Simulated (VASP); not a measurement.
# NiO2 (P-3m1) in VASP: a series of runs, part 2 of 2

VASP 6.6.1. The steps go on from the part before.

### Step 3. Single point, PBEsol

This run uses another cell than the first one, of the same volume but with other edges.

Contents of INCAR:

```
SYSTEM = NiO2
  ALGO = Normal
  EDIFF = 1E-6
  ENCUT = 700
  GGA = PS
  GGA_COMPAT = .FALSE.
  ISIF = 2
  ISMEAR = 0
  LASPH = .TRUE.
  LCHARG = .FALSE.
  LREAL = .FALSE.
  LWAVE = .FALSE.
  NBANDS = 22
  NELM = 120
  PREC = Accurate
  SIGMA = 0.05
```

Contents of KPOINTS:

```
k-points
0
G
  12 12 6
  0 0 0
```

Contents of POSCAR:

```
NiO2
1.0
    2.7134934025      0.0000000000      0.0000000000
   -1.3567467013      2.3499542196      0.0000000000
    0.0000000000      0.0000000000      5.2343287735
Ni O
1 2
Direct
    0.0000000000      0.0000000000      0.5000000000
    0.6666666667      0.3333333333      0.6373845568
    0.3333333333      0.6666666667      0.3626154432
```

Potentials or basis: VASP PAW PBE potentials, release 64 (Ni_sv_GW, O).

The run is started by

```console
$ cat potpaw_PBE.64/Ni_sv_GW/POTCAR potpaw_PBE.64/O/POTCAR > POTCAR
$ mpirun -np 1 vasp_std > vasp.out
```

It took 82 s on 1 thread of AMD EPYC 9R45 (Zen 5), shared host; peak memory 0.24 GiB.

Results (log left out):

```yaml
Free_energy: -18.2331 eV
Pressure: 55.3 GPa
Largest_force: 6.318 eV/Å
Band_gap_on_the_k_mesh: 1.10 eV (least direct gap 1.76 eV)
```

Forces in eV/Å, atoms in the order of the input:
```
Ni   0.000  0.000  0.000
O    0.000  0.000  6.318
O    0.000  0.000 -6.318
```

Stress tensor (GPa, compression positive):
```
61.62  0.00  0.00
 0.00 61.62  0.00
 0.00  0.00 42.62
```

Levels at points of the mesh, in eV from the valence-band top:
```tsv
k point	band 13	band 14	band 15	band 16	band 17	band 18
(0.00, 0.00, 0.00)	-2.04	-2.04	-0.11	2.84	2.84	6.69
(0.50, 0.00, 0.00)	-2.69	-2.18	-1.24	1.55	2.82	12.04
(0.00, 0.00, 0.50)	-2.04	-2.04	0.00	2.85	2.85	7.57
(0.50, 0.00, 0.50)	-2.69	-2.07	-1.27	1.55	2.81	11.21
```

Caveat: the cell differs from its parent crystal (atoms shifted along a free coordinate, c/a of the conventional cell at fixed volume 1.9290); the stress differs along the axes, from 43 to 62 GPa; the PAW data sets were made with another functional, which shifts forces and pressure a little; the run has no spin polarisation.

### Step 4. Single point, PBEsol (11.13 Å³/atom, c/a of the conventional cell at fixed volume 1.7504)

Contents of INCAR:

```
PREC = Accurate
ENCUT = 700
EDIFF = 1E-6
ISMEAR = 0
SIGMA = 0.05
LREAL = F
LASPH = T
NELM = 120
ALGO = Normal
ISIF = 2
LWAVE = F
LCHARG = F
GGA = PS
NBANDS = 22
GGA_COMPAT = F
```

Contents of KPOINTS:

```
Automatic mesh
0
Gamma
  12 12 6
```

Contents of POSCAR:

```
NiO2
1.0
    2.8028105550      0.0000000000      0.0000000000
   -1.4014052775      2.4273051426      0.0000000000
    0.0000000000      0.0000000000      4.9060395955
Ni O
1 2
Direct
    0.0000000000      0.0000000000      0.5000000000
    0.6666666667      0.3333333333      0.6876599244
    0.3333333333      0.6666666667      0.3123400756
```

The run is started by

```console
$ cat potpaw_PBE.64/Ni_sv_GW/POTCAR potpaw_PBE.64/O/POTCAR > POTCAR
$ mpirun -np 1 vasp_std > vasp.out
```

Wall time 90 s (1 thread of Intel Xeon Platinum 8375C at 2.90GHz (Ice Lake), shared host); peak memory 0.26 GiB.

It converged, with:

```yaml
Free_energy: -19.7839 eV
Pressure: -1.3 GPa
Largest_force: 0.111 eV/Å
Band_gap_on_the_k_mesh: 1.02 eV (least direct gap 1.28 eV)
```

Forces on the atoms (eV/Å):
```
Ni   0.000  0.000  0.000
O    0.000  0.000  0.111
O    0.000  0.000 -0.111
```

Stress tensor (GPa, compression positive):
```
-1.94  0.00  0.00
 0.00 -1.94  0.00
 0.00  0.00  0.12
```

Levels at points of the mesh, in eV from the valence-band top:
| k point | band 13 | band 14 | band 15 | band 16 | band 17 | band 18 |
| --- | --- | --- | --- | --- | --- | --- |
| (0.00, 0.00, 0.00) | -1.17 | -1.02 | -0.27 | 2.30 | 2.30 | 7.43 |
| (0.50, 0.00, 0.00) | -1.77 | -1.65 | -1.02 | 1.59 | 2.21 | 12.35 |
| (0.00, 0.00, 0.50) | -1.18 | -1.18 | -0.06 | 2.31 | 2.31 | 9.36 |
| (0.50, 0.00, 0.50) | -1.67 | -1.67 | -1.07 | 1.59 | 2.17 | 11.68 |

Caveat: the cell differs from its parent crystal (c/a of the conventional cell at fixed volume 1.7504); the PAW data sets were made with another functional, which shifts forces and pressure a little; the run has no spin polarisation. Spin polarisation is off, so any magnetic state and its effect on volume and gap are missing.

### Step 5. Single point, PBEsol

Contents of INCAR:

```
ALGO = Normal
EDIFF = 1E-6
ENCUT = 700
GGA = PS
GGA_COMPAT = False
ISIF = 2
ISMEAR = 0
LASPH = True
LCHARG = False
LREAL = False
LWAVE = False
NBANDS = 22
NELM = 120
PREC = Accurate
SIGMA = 0.05
```

Contents of KPOINTS:

```
k-points
0
Gamma
  12 12 6
```

Contents of POSCAR:

```
NiO2
1.0
    2.7478231521      0.0000000000      0.0000000000
   -1.3739115761      2.3796846548      0.0000000000
    0.0000000000      0.0000000000      5.1043562873
Ni O
1 2
Direct
    0.0000000000      0.0000000000      0.5000000000
    0.6666666667      0.3333333333      0.6625222406
    0.3333333333      0.6666666667      0.3374777594
```

The run is started by

```console
$ cat potpaw_PBE.64/Ni_sv_GW/POTCAR potpaw_PBE.64/O/POTCAR > POTCAR
$ mpirun -np 1 vasp_std > vasp.out
```

Wall time 43 s (1 thread of Intel Xeon 6975P-C (Granite Rapids), shared host); peak memory 0.27 GiB.

The run converged. Its results:

- Free energy: -19.4438 eV
- Pressure: 23.0 GPa
- Largest force: 2.732 eV/Å
- Band gap on the k mesh: 1.17 eV (least direct gap 1.62 eV)

Forces in eV/Å, atoms in the order of the input:
```
Ni   0.000  0.000  0.000
O    0.000  0.000  2.732
O    0.000  0.000 -2.732
```

Stress tensor (GPa, compression positive):
```
24.18  0.00  0.00
 0.00 24.18  0.00
 0.00  0.00 20.55
```

Levels at points of the mesh, in eV from the valence-band top:
```
           k point  band 12  band 13  band 14  band 15  band 16  band 17  band 18  band 19
(0.00, 0.00, 0.00)    -1.60    -1.55    -1.55    -0.17     2.61     2.61     7.35    11.21
(0.50, 0.00, 0.00)    -2.25    -2.11    -2.05    -1.17     1.66     2.51    12.60    12.78
(0.00, 0.00, 0.50)    -2.13    -1.56    -1.56    -0.01     2.62     2.62     8.70    10.32
(0.50, 0.00, 0.50)    -2.25    -2.05    -1.92    -1.21     1.65     2.50    11.71    12.88
```

Caveat: the cell differs from its parent crystal (atoms shifted along a free coordinate, c/a of the conventional cell at fixed volume 1.8576); the cell stands under pressure; the PAW data sets were made with another functional, which shifts forces and pressure a little; the run has no spin polarisation.

### Step 6. Single point, PBEsol

This run uses another cell than the first one, of the same volume but with other edges.

Contents of INCAR:

```
PREC = Accurate
ENCUT = 700
EDIFF = 1E-6
ISMEAR = 0
SIGMA = 0.05
LREAL = False
LASPH = True
NELM = 120
ALGO = Normal
ISIF = 2
LWAVE = False
LCHARG = False
GGA = PS
NBANDS = 22
GGA_COMPAT = False
```

Contents of KPOINTS:

```
Automatic mesh
0
Gamma
  12 12 6
```

Contents of POSCAR:

```
NiO2
1.0
    2.8419904474      0.0000000000      0.0000000000
   -1.4209952237      2.4612359247      0.0000000000
    0.0000000000      0.0000000000      4.7717019612
Ni O
1 2
Direct
    0.0000000000      0.0000000000      0.5000000000
    0.6666666667      0.3333333333      0.6625222406
    0.3333333333      0.6666666667      0.3374777594
```

Potentials or basis: VASP PAW PBE potentials, release 64 (Ni_sv_GW, O).

The run is started by

```console
$ cat potpaw_PBE.64/Ni_sv_GW/POTCAR potpaw_PBE.64/O/POTCAR > POTCAR
$ mpirun -np 1 vasp_std > vasp.out
```

Wall time 2.6 min (1 thread of Intel Xeon Platinum 8259CL at 2.50GHz (Skylake/Cascade Lake), shared host); peak memory 0.27 GiB.

The run converged. Its results:

- Free energy: -19.4188 eV
- Pressure: 13.8 GPa
- Largest force: 2.634 eV/Å
- Band gap on the k mesh: 0.83 eV (least direct gap 1.30 eV)

Forces on the atoms (eV/Å):
```
Ni   0.000  0.000  0.000
O    0.000  0.000  2.634
O    0.000  0.000 -2.634
```

Stress tensor (GPa, compression positive):
```
11.53  0.00  0.00
 0.00 11.53  0.00
 0.00  0.00 18.41
```

Levels at points of the mesh, in eV from the valence-band top:
```tsv
k point	band 11	band 12	band 13	band 14	band 15	band 16	band 17	band 18	band 19	band 20
(0.00, 0.00, 0.00)	-2.49	-1.68	-1.68	-1.54	-0.15	2.35	2.35	6.99	10.87	14.11
(0.50, 0.00, 0.00)	-3.96	-2.31	-2.12	-1.89	-1.13	1.27	2.34	12.14	12.15	13.47
(0.00, 0.00, 0.50)	-2.49	-2.25	-1.69	-1.69	0.00	2.36	2.36	8.55	9.96	12.75
(0.50, 0.00, 0.50)	-3.88	-2.31	-2.11	-1.60	-1.17	1.25	2.32	11.01	12.43	14.42
```

Caveat: the cell differs from its parent crystal (atoms shifted along a free coordinate, c/a of the conventional cell at fixed volume 1.6790); the stress differs along the axes, from 12 to 18 GPa; the PAW data sets were made with another functional, which shifts forces and pressure a little; the run has no spin polarisation. A k mesh can miss the band edges.

### Step 7. Summary

```tsv
cell	gap on the mesh (eV)	pressure (GPa)	largest force (eV/Å)
a = 2.766, b = 2.766, c = 5.039 Å, angles 90.0, 90.0, 120.0°, 3 atoms, atomic positions A	0.91	47.3	5.90
a = 2.713, b = 2.713, c = 5.234 Å, angles 90.0, 90.0, 120.0°, 3 atoms, atomic positions A	1.10	55.3	6.32
a = 2.803, b = 2.803, c = 4.906 Å, angles 90.0, 90.0, 120.0°, 3 atoms, atomic positions B	1.02	-1.3	0.11
a = 2.748, b = 2.748, c = 5.104 Å, angles 90.0, 90.0, 120.0°, 3 atoms, atomic positions C	1.17	23.0	2.73
a = 2.842, b = 2.842, c = 4.772 Å, angles 90.0, 90.0, 120.0°, 3 atoms, atomic positions C	0.83	13.8	2.63
```

Alike in all rows: task single point; level PBEsol; potentials or basis VASP PAW PBE potentials, release 64 (Ni_sv_GW, O); no spin polarisation; k mesh 12 × 12 × 6; cutoff (eV) 700; smearing gaussian 0.05 eV.

Caveats: the PAW data sets were made with another functional, which shifts forces and pressure a little; the run has no spin polarisation; the stress differs along the axes, from 38 to 52 GPa (at least some runs); the stress differs along the axes, from 43 to 62 GPa (at least some runs); the cell stands under pressure (at least some runs); the stress differs along the axes, from 12 to 18 GPa (at least some runs).

Total energies depend on the potentials used, so only differences within one code and one set of settings carry meaning.
